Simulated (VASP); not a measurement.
# InP (F-43m) in VASP: a series of runs

Runs on InP. Level: PBE. Tasks: single point.

Everything below comes from runs of VASP 6.6.1. Logs are shortened: lines on timing, memory, paths and dates and some standing lists are left out, and cuts for length are marked.

### 1 The cell of the first run

It takes space group F-43m (No. 216, cubic). Conventional cell: a = 5.960 Å, b = 5.960 Å, c = 5.960 Å, α = 90.00°, β = 90.00°, γ = 90.00°. Within 3.4 Å of In (site symmetry -43m) lie 4 P at 2.58 Å. Within 3.4 Å of P (site symmetry -43m) lie 4 In at 2.58 Å.

### 2 Single point, PBE

INCAR reads:

```
ALGO = Normal
EDIFF = 1E-6
ENCUT = 500
GGA = PE
GGA_COMPAT = False
ISIF = 2
ISMEAR = 0
LASPH = True
LCHARG = False
LREAL = False
LWAVE = False
NBANDS = 16
NELM = 120
PREC = Accurate
SIGMA = 0.02
```

KPOINTS reads:

```
k-points
0
Gamma
  10 10 10
```

POSCAR reads:

```
InP
1.0
    0.0000000000      2.9798940166      2.9798940166
    2.9798940166      0.0000000000      2.9798940166
    2.9798940166      2.9798940166      0.0000000000
In P
1 1
Direct
    0.0000000000      0.0000000000      0.0000000000
    0.2500000000      0.2500000000      0.2500000000
```

Potentials or basis: VASP PAW PBE potentials, release 64 (In_d, P).

Command:

```bash
cat potpaw_PBE.64/In_d/POTCAR potpaw_PBE.64/P/POTCAR > POTCAR
mpirun -np 1 vasp_std > vasp.out
```

OUTCAR:

```text
EDIFF = 1E-6
   ENCUT = 500
   GGA = PE
   ISIF = 2
   ISMEAR = 0
   LASPH = True
   LREAL = False
   NELM = 120
   PREC = Accurate

 ion  position               nearest neighbor table
   1  0.000  0.000  0.000-   2 2.58   2 2.58   2 2.58   2 2.58
   2  0.250  0.250  0.250-   1 2.58   1 2.58   1 2.58   1 2.58

  LATTYP: Found a face centered cubic cell.
 ALAT       =     5.9597880332

  Lattice vectors:

 A1 = (   0.0000000000,   2.9798940166,   2.9798940166)
 A2 = (   2.9798940166,   0.0000000000,   2.9798940166)
 A3 = (   2.9798940166,   2.9798940166,   0.0000000000)

Analysis of symmetry for initial positions (statically):
=====================================================================
 Subroutine PRICEL returns:
 Original cell was already a primitive cell.

 Routine SETGRP: Setting up the symmetry group for a
 face centered cubic supercell.

 Subroutine GETGRP returns: Found 24 space group operations
 (whereof 24 operations were pure point group operations)
 out of a pool of 48 trial point group operations.

The static configuration has the point symmetry T_d .

Analysis of symmetry for dynamics (positions and initial velocities):
=====================================================================
 Subroutine PRICEL returns:
 Original cell was already a primitive cell.

 Routine SETGRP: Setting up the symmetry group for a
 face centered cubic supercell.

 Subroutine GETGRP returns: Found 24 space group operations
 (whereof 24 operations were pure point group operations)
 out of a pool of 48 trial point group operations.

The dynamic configuration has the point symmetry T_d .

 Subroutine INISYM returns: Found 24 space group operations
 (whereof 24 operations are pure point group operations),
 and found     1 'primitive' translations

----------------------------------------------------------------------------------------

                                     Primitive cell

  volume of cell :      52.9215

  direct lattice vectors                    reciprocal lattice vectors
     0.000000000  2.979894017  2.979894017    -0.167791202  0.167791202  0.167791202
     2.979894017  0.000000000  2.979894017     0.167791202 -0.167791202  0.167791202
     2.979894017  2.979894017  0.000000000     0.167791202  0.167791202 -0.167791202

  length of vectors
     4.214206533  4.214206533  4.214206533     0.290622888  0.290622888  0.290622888

  position of ions in fractional coordinates (direct lattice)
     0.000000000  0.000000000  0.000000000
     0.250000000  0.250000000  0.250000000

  ion indices of the primitive-cell ions
   primitive index   ion index
                 1           1
                 2           2

----------------------------------------------------------------------------------------

 KPOINTS: k-points

Automatic generation of k-mesh.
 Grid dimensions read from file:
 generate k-points for:   10   10   10

 Generating k-lattice:

  Cartesian coordinates                     Fractional coordinates (reciprocal lattice)
    -0.016779120  0.016779120  0.016779120     0.100000000  0.000000000  0.000000000
     0.016779120 -0.016779120  0.016779120     0.000000000  0.100000000  0.000000000
     0.016779120  0.016779120 -0.016779120     0.000000000  0.000000000  0.100000000

  Length of vectors
     0.029062289  0.029062289  0.029062289

  Shift w.r.t. Gamma in fractional coordinates (k-lattice)
     0.000000000  0.000000000  0.000000000

 Subroutine IBZKPT returns following result:
 ===========================================

 Found     47 irreducible k-points:

 Following reciprocal coordinates:
            Coordinates               Weight
  0.000000  0.000000  0.000000      1.000000
  0.100000  0.000000  0.000000      8.000000
  0.200000  0.000000  0.000000      8.000000
  0.300000  0.000000  0.000000      8.000000
  0.400000  0.000000  0.000000      8.000000
  0.500000  0.000000  0.000000      4.000000
[... 16 lines left out ...]
  0.300000  0.300000  0.000000      6.000000
  0.400000  0.300000  0.000000     24.000000
 [... further k-points ...]
   k-points           NKPTS =     47   k-points in BZ     NKDIM =     47   number of bands    NBANDS=     16
   number of dos      NEDOS =    301   number of ions     NIONS =      2
   total plane-waves  NPLWV =  32768
   dimension x,y,z NGX =    32 NGY =   32 NGZ =   32
   dimension x,y,z NGXF=    64 NGYF=   64 NGZF=   64
   ions per type =               1   1
   NGX,Y,Z   is equivalent  to a cutoff of  12.62, 12.62, 12.62 a.u.
   NGXF,Y,Z  is equivalent  to a cutoff of  25.25, 25.25, 25.25 a.u.
 SYSTEM =  unknown system
   PREC   = accura    normal or accurate (medium, high low for compatibility)
   ISTART =      0    job   : 0-new  1-cont  2-samecut
   ICHARG =      2    charge: 1-file 2-atom 10-const
   ISPIN  =      1    spin polarized calculation?
   LNONCOLLINEAR =      F non collinear calculations
   LSORBIT =      F    spin-orbit coupling
   LASPH  =      T    aspherical Exc in radial PAW
   ENCUT  =  500.0 eV  36.75 Ry    6.06 a.u.   7.68  7.68  7.68*2*pi/ulx,y,z
   NELM   =    120;   NELMIN=  2; NELMDL= -5     # of ELM steps
   EDIFF  = 0.1E-05   stopping-criterion for ELM
   LREAL  =      F    real-space projection
   EDIFFG = 0.1E-04   stopping-criterion for IOM
   NSW    =      0    number of steps for IOM
   IBRION =     -1    ionic relax: 0-MD 1-quasi-New 2-CG
   NFREE  =      0    steps in history (QN), initial steepest desc. (CG)
   ISIF   =      2    stress and relaxation
   ISYM   =      2    0-nonsym 1-usesym 2-fastsym
   POTIM  = 0.5000    time-step for ionic-motion
   TEBEG  =    0.0;   TEEND  =   0.0 temperature during run
   PSTRESS=    0.0 pullay stress
   NELECT =      18.0000    total number of electrons
   NUPDOWN=      -1.0000    fix difference up-down
   EMIN   =  10.00;   EMAX   =-10.00  energy-range for DOS
   EFERMI =   0.00;   METHOD = LEGACY
   ISMEAR =     0;   SIGMA  =   0.02  broadening in eV -4-tet -1-fermi 0-gaus
   EFERMI_NEDOS =   21; number of points for ismear=-14 and -15
   IALGO  =     38    algorithm
   IMIX   =      4    mixing-type and parameters
     AMIX     =   0.40;   BMIX     =  1.00
     AMIX_MAG =   1.60;   BMIX_MAG =  1.00
  volume/ion in A,a.u.               =      26.46       178.57
  Fermi-wavevector in a.u.,A,eV,Ry     =   1.142760  2.159502 17.767839  1.305899
  Thomas-Fermi vector in A             =   2.279457
   LORBIT       =      0    0 simple, 1 ext, 2 COOP (PROOUT), +10 PAW based schemes
   GGA     = PE    functional components
   LHFCALC =     F    Hartree Fock is set to
   AEXX    =    0.0000 exact exchange contribution
   IVDW    =     0    specifies the selected vdW correction
   LEPSILON=     F    determine dielectric tensor
   LRPA    =     F    only Hartree local field effects (RPA)
 non-spin polarized calculation
 Gauss-broadening in eV      SIGMA  =   0.02
  energy-cutoff  :      500.00
  volume of cell :       52.92
 maximum number of plane-waves:      1363
   NGX = 15   NGY = 15   NGZ = 15

 number of electron      18.0000005 magnetization

 Free energy of the ion-electron system (eV)
  ---------------------------------------------------
  ext. energy  EPLUGINS =         0.00000000
  ---------------------------------------------------
  free energy    TOTEN  =        -8.40804626 eV

  energy without entropy =       -8.40804626  energy(sigma->0) =       -8.40804626

 E-fermi :   4.8029     XC(G=0):  -9.0630

 val. band max:        4.6544104662   @ k =   0.0000   0.0000   0.0000
 cond. band min:       5.0929235811   @ k =   0.0000   0.0000   0.0000
 fundamental gap:      0.4385131149
 Fermi energy:         4.8029129741

 k-point     1 :       0.0000    0.0000    0.0000
  band No.  band energies     occupation
      1      -9.4397      2.00000
      2      -9.4397      2.00000
      3      -9.4397      2.00000
      4      -9.3112      2.00000
      5      -9.3112      2.00000
      6      -6.5312      2.00000
[... 8 lines left out ...]
     15      14.0234      0.00000
     16      14.0234      0.00000

 k-point     2 :       0.1000    0.0000    0.0000
  band No.  band energies     occupation
      1      -9.4496      2.00000
      2      -9.4356      2.00000
      3      -9.4356      2.00000
      4      -9.3112      2.00000
      5      -9.3112      2.00000
      6      -6.4254      2.00000
[... 8 lines left out ...]
     15      13.5603      0.00000
     16      13.5603      0.00000

 k-point     3 :       0.2000    0.0000    0.0000
  band No.  band energies     occupation
      1      -9.4748      2.00000
      2      -9.4256      2.00000
      3      -9.4256      2.00000
      4      -9.3102      2.00000
      5      -9.3102      2.00000
      6      -6.1215      2.00000
[... 8 lines left out ...]
     15      13.1581      0.00000
     16      13.9034      0.00000

 k-point     4 :       0.3000    0.0000    0.0000
  band No.  band energies     occupation
      1      -9.5047      2.00000
      2      -9.4152      2.00000
      3      -9.4152      2.00000
      4      -9.3069      2.00000
      5      -9.3069      2.00000
      6      -5.6694      2.00000
[... 8 lines left out ...]
     15      13.4271      0.00000
     16      13.5025      0.00000
[... 324 lines left out ...]
 k-point    22 :      -0.2000    0.2000    0.0000
  band No.  band energies     occupation
      1      -9.5138      2.00000
      2      -9.4085      2.00000
      3      -9.4069      2.00000
      4      -9.3149      2.00000
      5      -9.3039      2.00000
      6      -5.5153      2.00000
[... 8 lines left out ...]
     15      14.7260      0.00000
     16      15.7341      0.00000

 k-point    23 :       0.3000    0.3000    0.0000
  band No.  band energies     occupation
      1      -9.5474      2.00000
      2      -9.3832      2.00000
      3      -9.3832      2.00000
      4      -9.3366      2.00000
      5      -9.2919      2.00000
      6      -5.3783      2.00000
[... 8 lines left out ...]
     15      14.7813      0.00000
     16      17.2403      0.00000

 k-point    24 :       0.4000    0.3000    0.0000
  band No.  band energies     occupation
      1      -9.5640      2.00000
      2      -9.3754      2.00000
      3      -9.3727      2.00000
      4      -9.3395      2.00000
      5      -9.2889      2.00000
      6      -4.9983      2.00000
[... 8 lines left out ...]
     15      15.1843      0.00000
     16      17.0900      0.00000

 [... further k-points ...]

------------------------ aborting loop because EDIFF is reached ----------------------------------------

  FORCE on cell =-STRESS in cart. coord.  units (eV):
  Direction    XX          YY          ZZ          XY          YZ          ZX
  --------------------------------------------------------------------------------------
  -------------------------------------------------------------------------------------
  Total       -0.0190144     -0.0190144     -0.0190144      0.0000000      0.0000000      0.0000000
  in kB       -0.5756524     -0.5756524     -0.5756524      0.0000000      0.0000000      0.0000000
  external PRESSURE =      -0.5756524 kB  Pullay stress =       0.0000000 kB

 VOLUME and BASIS-vectors are now :
 -----------------------------------------------------------------------------
  energy-cutoff  :      500.00
  volume of cell :       52.92
      direct lattice vectors                 reciprocal lattice vectors
     0.000000000  2.979894017  2.979894017    -0.167791202  0.167791202  0.167791202
     2.979894017  0.000000000  2.979894017     0.167791202 -0.167791202  0.167791202
     2.979894017  2.979894017  0.000000000     0.167791202  0.167791202 -0.167791202

 POSITION                                       TOTAL-FORCE (eV/Angst)
 -----------------------------------------------------------------------------------
      0.00000      0.00000      0.00000         0.000000      0.000000      0.000000
      1.48995      1.48995      1.48995        -0.000000     -0.000000     -0.000000
 -----------------------------------------------------------------------------------
    total drift:                               -0.000000     -0.000000     -0.000000

  FREE ENERGIE OF THE ION-ELECTRON SYSTEM (eV)
  ---------------------------------------------------
  free  energy   TOTEN  =        -8.4080462650 eV

  energy  without entropy=       -8.4080462650  energy(sigma->0) =       -8.40804626
```

It took 26 s on 1 thread of Intel Xeon (Emerald Rapids), shared host; peak memory 0.19 GiB.

Results:

```
Free energy            : -8.4080 eV
Pressure               : -0.1 GPa
Band gap on the k mesh : 0.44 eV
```

Caveat: semilocal functionals underestimate gaps, and a narrow one can read as zero; spin-orbit coupling is left out, which moves the levels of the heavy elements.

### 3 Single point, PBE

INCAR reads:

```
SYSTEM = InP
ALGO     = Normal         ! electronic algorithm
EDIFF    = 1E-6           ! SCF threshold, eV
ENCUT    = 500            ! plane-wave cutoff, eV
GGA      = PE             ! functional
GGA_COMPAT= .FALSE.      
ISIF     = 2              ! what is computed and relaxed
ISMEAR   = 0              ! smearing method
LASPH    = .TRUE.         ! aspherical terms in the spheres
LCHARG   = .TRUE.         ! write CHGCAR
LELF     = .TRUE.         ! ELF
LREAL    = .FALSE.        ! projectors in reciprocal space
LVHAR    = .TRUE.       
LWAVE    = .FALSE.        ! write WAVECAR
NBANDS   = 16             ! bands
NELM     = 120            ! most SCF steps
PREC     = Accurate       ! precision mode
SIGMA    = 0.02           ! smearing width, eV
```

KPOINTS reads:

```
k-points
0
G
  10 10 10
  0 0 0
```

POSCAR is that of step 2.

Potentials or basis: VASP PAW PBE potentials, release 64 (In_d, P).

Command:

```bash
cat potpaw_PBE.64/In_d/POTCAR potpaw_PBE.64/P/POTCAR > POTCAR
mpirun -np 1 vasp_std > vasp.out
```

It took 21 s on 1 thread of Intel Xeon 8481C, shared host; peak memory 0.19 GiB.

Results (log left out):

- Free energy: -8.4080 eV
- Pressure: -0.1 GPa
- Band gap on the k mesh: 0.44 eV

Levels at points of the mesh, in eV from the valence-band top:
| k point | band 6 | band 7 | band 8 | band 9 | band 10 | band 11 | band 12 | band 13 |
| --- | --- | --- | --- | --- | --- | --- | --- | --- |
| (0.00, 0.00, 0.00) | -11.19 | 0.00 | 0.00 | 0.00 | 0.44 | 4.09 | 4.09 | 4.09 |
| (0.50, 0.00, 0.00) | -9.62 | -5.47 | -0.90 | -0.90 | 1.38 | 4.80 | 4.80 | 6.99 |
| (0.50, 0.50, 0.00) | -9.02 | -5.54 | -2.16 | -2.16 | 1.85 | 2.26 | 8.91 | 9.26 |

Caveat: semilocal functionals underestimate gaps, and a narrow one can read as zero; spin-orbit coupling is left out, which moves the levels of the heavy elements.
